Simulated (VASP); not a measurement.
# Ga4AsP3 (Pmm2) in VASP: a series of runs

The runs below take Ga4AsP3 through single point, with PBE.

Everything below comes from runs of VASP 6.6.1. Logs are shortened: lines on timing, memory, paths and dates and some standing lists are left out, and cuts for length are marked.

## 1. The cell of the first run

The structure is orthorhombic, space group Pmm2 (No. 25). The conventional cell has a = 3.936 Å, b = 7.870 Å, c = 5.559 Å, α = 90.00°, β = 90.00°, γ = 90.00°. P (site symmetry m) has 4 Ga at 2.39 to 2.40 Å within 3.2 Å. Within 3.1 Å of P (site symmetry mm2) lie 4 Ga at 2.38 to 2.40 Å. Ga (site symmetry m) has 3 P at 2.38 to 2.40 Å and 1 As at 2.47 Å within 3.1 Å. Ga (site symmetry mm2) has 4 P at 2.40 Å within 3.2 Å. Ga (site symmetry mm2) has 2 P at 2.39 Å and 2 As at 2.45 Å within 3.2 Å. Within 3.2 Å of As (site symmetry mm2) lie 4 Ga at 2.45 to 2.47 Å.

## 2. Single point, PBE

The input, INCAR:

```
SYSTEM = Ga4AsP3
PREC = Accurate
ENCUT = 520
EDIFF = 1E-6
ISMEAR = -1
SIGMA = 0.02
LREAL = .FALSE.
LASPH = .TRUE.
NELM = 60
ALGO = Normal
ISIF = 2
LWAVE = .FALSE.
LCHARG = .FALSE.
GGA = PE
NBANDS = 46
```

The input, KPOINTS:

```
regular mesh
0
G
  6 4 4
  0 0 0
```

The input, POSCAR:

```
Ga4AsP3
1.0
    3.9364944014      0.0000000000      0.0000000000
    0.0000000000      7.8703438964      0.0000000000
    0.0000000000      0.0000000000      5.5594865321
P Ga As
3 4 1
Direct
    0.0000000000      0.2460602512     -0.0000079042
    0.5000000000      0.0000000000      0.4999074852
    0.0000000000      0.7539397488     -0.0000079042
    0.5000000000      0.2429491419      0.7545525844
    0.0000000000      0.0000000000      0.2541259789
    0.5000000000      0.7570508581      0.7545525844
    0.0000000000      0.5000000000      0.2366917182
    0.5000000000      0.5000000000      0.5001854573
```

Potentials or basis: VASP PAW PBE potentials, release 64 (P, Ga_d, As).

On the command line:

```bash
> cat potpaw_PBE.64/P/POTCAR potpaw_PBE.64/Ga_d/POTCAR potpaw_PBE.64/As/POTCAR > POTCAR
> mpirun -np 1 vasp_std > vasp.out
```

OUTCAR:

```text
SYSTEM = Ga4AsP3
   PREC = Accurate
   ENCUT = 520
   EDIFF = 1E-6
   ISMEAR = -1
   LREAL = .FALSE.
   LASPH = .TRUE.
   NELM = 60
   ISIF = 2
   GGA = PE

 ion  position               nearest neighbor table
   1  0.000  0.246  1.000-   7 2.39   4 2.40   4 2.40   5 2.40
   2  0.500  0.000  0.500-   4 2.38   6 2.38   5 2.40   5 2.40
   3  0.000  0.754  1.000-   7 2.39   6 2.40   6 2.40   5 2.40
   4  0.500  0.243  0.755-   2 2.38   1 2.40   1 2.40   8 2.47
   5  0.000  0.000  0.254-   2 2.40   2 2.40   3 2.40   1 2.40
   6  0.500  0.757  0.755-   2 2.38   3 2.40   3 2.40   8 2.47
   7  0.000  0.500  0.237-   1 2.39   3 2.39   8 2.45   8 2.45
   8  0.500  0.500  0.500-   7 2.45   7 2.45   4 2.47   6 2.47

  LATTYP: Found a simple orthorhombic cell.
 ALAT       =     3.9364944014
 B/A-ratio  =     1.4122937734
 C/A-ratio  =     1.9993281061

  Lattice vectors:

 A1 = (  -3.9364944014,   0.0000000000,   0.0000000000)
 A2 = (   0.0000000000,   0.0000000000,   5.5594865321)
 A3 = (   0.0000000000,   7.8703438964,   0.0000000000)

Analysis of symmetry for initial positions (statically):
=====================================================================
 Subroutine PRICEL returns:
 Original cell was already a primitive cell.

 Routine SETGRP: Setting up the symmetry group for a
 simple orthorhombic supercell.

 Subroutine GETGRP returns: Found  4 space group operations
 (whereof  4 operations were pure point group operations)
 out of a pool of  8 trial point group operations.

The static configuration has the point symmetry C_2v.

Analysis of symmetry for dynamics (positions and initial velocities):
=====================================================================
 Subroutine PRICEL returns:
 Original cell was already a primitive cell.

 Routine SETGRP: Setting up the symmetry group for a
 simple orthorhombic supercell.

 Subroutine GETGRP returns: Found  4 space group operations
 (whereof  4 operations were pure point group operations)
 out of a pool of  8 trial point group operations.

The dynamic configuration has the point symmetry C_2v.

 Subroutine INISYM returns: Found  4 space group operations
 (whereof  4 operations are pure point group operations),
 and found     1 'primitive' translations

----------------------------------------------------------------------------------------

                                     Primitive cell

  volume of cell :     172.2416

  direct lattice vectors                    reciprocal lattice vectors
     3.936494401  0.000000000  0.000000000     0.254033132  0.000000000  0.000000000
     0.000000000  7.870343896  0.000000000     0.000000000  0.127059251  0.000000000
     0.000000000  0.000000000  5.559486532     0.000000000  0.000000000  0.179872726

  length of vectors
     3.936494401  7.870343896  5.559486532     0.254033132  0.127059251  0.179872726

  position of ions in fractional coordinates (direct lattice)
     0.000000000  0.246060251  0.999992096
     0.500000000  0.000000000  0.499907485
     0.000000000  0.753939749  0.999992096
     0.500000000  0.242949142  0.754552584
     0.000000000  0.000000000  0.254125979
     0.500000000  0.757050858  0.754552584
     0.000000000  0.500000000  0.236691718
     0.500000000  0.500000000  0.500185457

  ion indices of the primitive-cell ions
   primitive index   ion index
                 1           1
                 2           2
                 3           3
                 4           4
                 5           5
                 6           6
                 7           7
                 8           8

----------------------------------------------------------------------------------------

 KPOINTS: regular mesh

Automatic generation of k-mesh.
 Grid dimensions read from file:
 generate k-points for:    6    4    4

 Generating k-lattice:

  Cartesian coordinates                     Fractional coordinates (reciprocal lattice)
     0.042338855  0.000000000  0.000000000     0.166666667  0.000000000  0.000000000
     0.000000000  0.031764813  0.000000000     0.000000000  0.250000000  0.000000000
     0.000000000  0.000000000  0.044968182     0.000000000  0.000000000  0.250000000

  Length of vectors
     0.042338855  0.031764813  0.044968182

  Shift w.r.t. Gamma in fractional coordinates (k-lattice)
     0.000000000  0.000000000  0.000000000

 Subroutine IBZKPT returns following result:
 ===========================================

 Found     36 irreducible k-points:

 Following reciprocal coordinates:
            Coordinates               Weight
  0.000000  0.000000  0.000000      1.000000
  0.166667  0.000000  0.000000      2.000000
  0.333333  0.000000  0.000000      2.000000
  0.500000  0.000000  0.000000      1.000000
  0.000000  0.250000  0.000000      2.000000
  0.166667  0.250000  0.000000      4.000000
[... 16 lines left out ...]
  0.333333  0.500000  0.250000      4.000000
  0.500000  0.500000  0.250000      2.000000
 [... further k-points ...]
   k-points           NKPTS =     36   k-points in BZ     NKDIM =     36   number of bands    NBANDS=     46
   number of dos      NEDOS =    301   number of ions     NIONS =      8
   total plane-waves  NPLWV =  75600
   dimension x,y,z NGX =    30 NGY =   60 NGZ =   42
   dimension x,y,z NGXF=    60 NGYF=  120 NGZF=   84
   ions per type =               3   4   1
   NGX,Y,Z   is equivalent  to a cutoff of  12.67, 12.67, 12.56 a.u.
   NGXF,Y,Z  is equivalent  to a cutoff of  25.34, 25.35, 25.12 a.u.
 SYSTEM =  Ga4AsP3
   PREC   = accura    normal or accurate (medium, high low for compatibility)
   ISTART =      0    job   : 0-new  1-cont  2-samecut
   ICHARG =      2    charge: 1-file 2-atom 10-const
   ISPIN  =      1    spin polarized calculation?
   LNONCOLLINEAR =      F non collinear calculations
   LSORBIT =      F    spin-orbit coupling
   LASPH  =      T    aspherical Exc in radial PAW
   ENCUT  =  520.0 eV  38.22 Ry    6.18 a.u.   7.32 14.63 10.34*2*pi/ulx,y,z
   NELM   =     60;   NELMIN=  2; NELMDL= -5     # of ELM steps
   EDIFF  = 0.1E-05   stopping-criterion for ELM
   LREAL  =      F    real-space projection
   EDIFFG = 0.1E-04   stopping-criterion for IOM
   NSW    =      0    number of steps for IOM
   IBRION =     -1    ionic relax: 0-MD 1-quasi-New 2-CG
   NFREE  =      0    steps in history (QN), initial steepest desc. (CG)
   ISIF   =      2    stress and relaxation
   ISYM   =      2    0-nonsym 1-usesym 2-fastsym
   POTIM  = 0.5000    time-step for ionic-motion
   TEBEG  =    0.0;   TEEND  =   0.0 temperature during run
   PSTRESS=    0.0 pullay stress
   NELECT =      72.0000    total number of electrons
   NUPDOWN=      -1.0000    fix difference up-down
   EMIN   =  10.00;   EMAX   =-10.00  energy-range for DOS
   EFERMI =   0.00;   METHOD = LEGACY
   ISMEAR =    -1;   SIGMA  =   0.02  broadening in eV -4-tet -1-fermi 0-gaus
   EFERMI_NEDOS =   21; number of points for ismear=-14 and -15
   IALGO  =     38    algorithm
   IMIX   =      4    mixing-type and parameters
     AMIX     =   0.40;   BMIX     =  1.00
     AMIX_MAG =   1.60;   BMIX_MAG =  1.00
  volume/ion in A,a.u.               =      21.53       145.29
  Fermi-wavevector in a.u.,A,eV,Ry     =   1.224070  2.313157 20.386260  1.498348
  Thomas-Fermi vector in A             =   2.359158
   LORBIT       =      0    0 simple, 1 ext, 2 COOP (PROOUT), +10 PAW based schemes
   GGA     = PE    functional components
   LHFCALC =     F    Hartree Fock is set to
   AEXX    =    0.0000 exact exchange contribution
   IVDW    =     0    specifies the selected vdW correction
   LEPSILON=     F    determine dielectric tensor
   LRPA    =     F    only Hartree local field effects (RPA)
 non-spin polarized calculation
  energy-cutoff  :      520.00
  volume of cell :      172.24
 maximum number of plane-waves:      4688
 NGX is ok and might be reduce to    30
   NGX = 15   NGY = 29   NGZ = 21

 number of electron      71.9999961 magnetization

 Free energy of the ion-electron system (eV)
  ---------------------------------------------------
  ext. energy  EPLUGINS =         0.00000000
  ---------------------------------------------------
  free energy    TOTEN  =       -35.59966293 eV

  energy without entropy =      -35.59966293  energy(sigma->0) =      -35.59966293

 E-fermi :   4.6502     XC(G=0):  -9.6187

 val. band max:        4.1840826526   @ k =   0.0000   0.0000   0.0000
 cond. band min:       5.3343638812   @ k =   0.0000   0.0000   0.0000
 fundamental gap:      1.1502812286
 Fermi energy:         4.6502013582

 k-point     1 :       0.0000    0.0000    0.0000
  band No.  band energies     occupation
      1     -10.5487      2.00000
      2     -10.5124      2.00000
      3     -10.5039      2.00000
      4     -10.4569      2.00000
      5     -10.4466      2.00000
      6     -10.4416      2.00000
[... 38 lines left out ...]
     45       9.7057      0.00000
     46       9.7093      0.00000

 k-point     2 :       0.1667    0.0000    0.0000
  band No.  band energies     occupation
      1     -10.5441      2.00000
      2     -10.5200      2.00000
      3     -10.5129      2.00000
      4     -10.4619      2.00000
      5     -10.4410      2.00000
      6     -10.4373      2.00000
[... 38 lines left out ...]
     45       8.3620      0.00000
     46       8.8633      0.00000

 k-point     3 :       0.3333    0.0000    0.0000
  band No.  band energies     occupation
      1     -10.5477      2.00000
      2     -10.5354      2.00000
      3     -10.5159      2.00000
      4     -10.4814      2.00000
      5     -10.4308      2.00000
      6     -10.4284      2.00000
[... 38 lines left out ...]
     45       9.7348      0.00000
     46       9.9781      0.00000

 k-point     4 :       0.5000    0.0000    0.0000
  band No.  band energies     occupation
      1     -10.5549      2.00000
      2     -10.5431      2.00000
      3     -10.5054      2.00000
      4     -10.4997      2.00000
      5     -10.4259      2.00000
      6     -10.4203      2.00000
[... 920 lines left out ...]
     45       9.3855      0.00000
     46       9.5007      0.00000

 k-point    23 :       0.3333    0.5000    0.2500
  band No.  band energies     occupation
      1     -10.5390      2.00000
      2     -10.5259      2.00000
      3     -10.5046      2.00000
      4     -10.4969      2.00000
      5     -10.4329      2.00000
      6     -10.4218      2.00000
[... 38 lines left out ...]
     45       9.6596      0.00000
     46       9.6862      0.00000

 k-point    24 :       0.5000    0.5000    0.2500
  band No.  band energies     occupation
      1     -10.5444      2.00000
      2     -10.5301      2.00000
      3     -10.5113      2.00000
      4     -10.5033      2.00000
      5     -10.4282      2.00000
      6     -10.4207      2.00000
[... 38 lines left out ...]
     45      10.4184      0.00000
     46      10.4555      0.00000

 [... further k-points ...]
[... 5 lines left out ...]
  --------------------------------------------------------------------------------------
  -------------------------------------------------------------------------------------
  Total        0.0504934      0.0491090      0.0465017      0.0000000      0.0000000      0.0000000
  in kB        0.4696851      0.4568078      0.4325547      0.0000000      0.0000000      0.0000000
  external PRESSURE =       0.4530159 kB  Pullay stress =       0.0000000 kB

 VOLUME and BASIS-vectors are now :
 -----------------------------------------------------------------------------
  energy-cutoff  :      520.00
  volume of cell :      172.24
      direct lattice vectors                 reciprocal lattice vectors
     3.936494401  0.000000000  0.000000000     0.254033132  0.000000000  0.000000000
     0.000000000  7.870343896  0.000000000     0.000000000  0.127059251  0.000000000
     0.000000000  0.000000000  5.559486532     0.000000000  0.000000000  0.179872726

 POSITION                                       TOTAL-FORCE (eV/Angst)
 -----------------------------------------------------------------------------------
      0.00000      1.93658      5.55944         0.000000     -0.000355      0.000314
      1.96825      0.00000      2.77923         0.000000      0.000000      0.001749
      0.00000      5.93377      5.55944         0.000000      0.000355      0.000314
      1.96825      1.91209      4.19492        -0.000000     -0.011756      0.006924
      0.00000      0.00000      1.41281         0.000000      0.000000     -0.000434
      1.96825      5.95825      4.19492        -0.000000      0.011756      0.006924
      0.00000      3.93517      1.31588         0.000000      0.000000     -0.016199
      1.96825      3.93517      2.78077         0.000000      0.000000      0.000409
 -----------------------------------------------------------------------------------
    total drift:                                0.000000      0.000000     -0.000128

  FREE ENERGIE OF THE ION-ELECTRON SYSTEM (eV)
  ---------------------------------------------------
  free  energy   TOTEN  =       -35.5996629302 eV

  energy  without entropy=      -35.5996629302  energy(sigma->0) =      -35.59966293
```

Wall time 3.7 min (1 thread of Intel Xeon Platinum 8488C (Sapphire Rapids), shared host); peak memory 0.4 GiB.

Results:

| Quantity | Value |
| --- | --- |
| Free energy | -35.5997 eV |
| Pressure | 0.0 GPa |
| Largest force | 0.016 eV/Å |
| Band gap on the k mesh | 1.15 eV |

Forces in eV/Å, atoms in the order of the input:
```
P    0.000  0.000  0.000
P    0.000  0.000  0.002
P    0.000  0.000  0.000
Ga   0.000 -0.012  0.007
Ga   0.000  0.000  0.000
Ga   0.000  0.012  0.007
Ga   0.000  0.000 -0.016
As   0.000  0.000  0.000
```

A k mesh can miss the band edges.

## 3. Single point, PBE

This run uses another cell than the first one, of 20.84 Å³/atom.

The input, INCAR:

```
PREC     = Accurate       # precision mode
ENCUT    = 520            # plane-wave cutoff, eV
EDIFF    = 1E-7           # SCF threshold, eV
ISMEAR   = -1             # smearing method
SIGMA    = 0.02           # smearing width, eV
LREAL    = False          # projectors in reciprocal space
LASPH    = True           # aspherical terms in the spheres
NELM     = 100            # most SCF steps
ALGO     = Normal         # electronic algorithm
ISIF     = 2              # what is computed and relaxed
LWAVE    = False          # write WAVECAR
LCHARG   = False          # write CHGCAR
GGA      = PE             # functional
NBANDS   = 46             # bands
```

The input, KPOINTS:

```
regular mesh
0
Gamma
  6 4 6
```

The input, POSCAR:

```
Ga4AsP3
1.0
    3.8936249088      0.0000000000      0.0000000000
    0.0000000000      7.7851408787      0.0000000000
    0.0000000000      0.0000000000      5.5003000602
P Ga As
3 4 1
Direct
    0.0000000000      0.2463174227      0.0000010669
    0.5000000000      0.0000000000      0.4999097428
    0.0000000000      0.7536825773      0.0000010669
    0.5000000000      0.2433831818      0.7542795047
    0.0000000000      0.0000000000      0.2539211835
    0.5000000000      0.7566168182      0.7542795047
    0.0000000000      0.5000000000      0.2374156393
    0.5000000000      0.5000000000      0.5001922911
```

Potentials or basis: VASP PAW PBE potentials, release 64 (P, Ga_d, As).

On the command line:

```bash
> cat potpaw_PBE.64/P/POTCAR potpaw_PBE.64/Ga_d/POTCAR potpaw_PBE.64/As/POTCAR > POTCAR
> mpirun -np 1 vasp_std > vasp.out
```

It took 6.2 min on 1 thread of Intel Xeon Platinum 8488C (Sapphire Rapids), shared host; peak memory 0.45 GiB.

The run converged. Its results:

```
Free energy            : -35.5560 eV
Pressure               : 2.6 GPa
Largest force          : 0.080 eV/Å
Band gap on the k mesh : 1.40 eV (least direct gap 1.40 eV)
```

Forces in eV/Å, atoms in the order of the input:
```
P    0.000 -0.006  0.000
P    0.000  0.000 -0.011
P    0.000  0.006  0.000
Ga   0.000 -0.044  0.037
Ga   0.000  0.000  0.004
Ga   0.000  0.044  0.037
Ga   0.000  0.000 -0.080
As   0.000  0.000  0.014
```

Levels at points of the mesh, in eV from the valence-band top:
```
           k point  band 33  band 34  band 35  band 36  band 37  band 38  band 39  band 40
(0.00, 0.00, 0.00)    -1.14    -0.06    -0.05     0.00     1.40     1.56     1.69     2.87
(0.50, 0.00, 0.00)    -2.71    -2.64    -1.40    -1.10     1.42     1.68     1.73     1.73
(0.00, 0.50, 0.00)    -1.45    -1.35    -0.49    -0.12     1.92     2.17     2.72     2.86
(0.50, 0.50, 0.00)    -2.66    -2.55    -2.49    -2.39     2.67     2.68     2.77     2.77
(0.00, 0.00, 0.50)    -1.33    -1.15    -1.15    -0.90     1.40     1.45     1.97     2.20
(0.50, 0.00, 0.50)    -1.33    -1.18    -1.16    -1.02     1.43     1.45     4.46     4.53
(0.00, 0.50, 0.50)    -1.64    -1.63    -1.60    -1.05     2.46     2.48     2.50     2.73
(0.50, 0.50, 0.50)    -2.07    -2.02    -1.94    -1.88     3.21     3.21     3.38     3.38
```

A k mesh can miss the band edges.
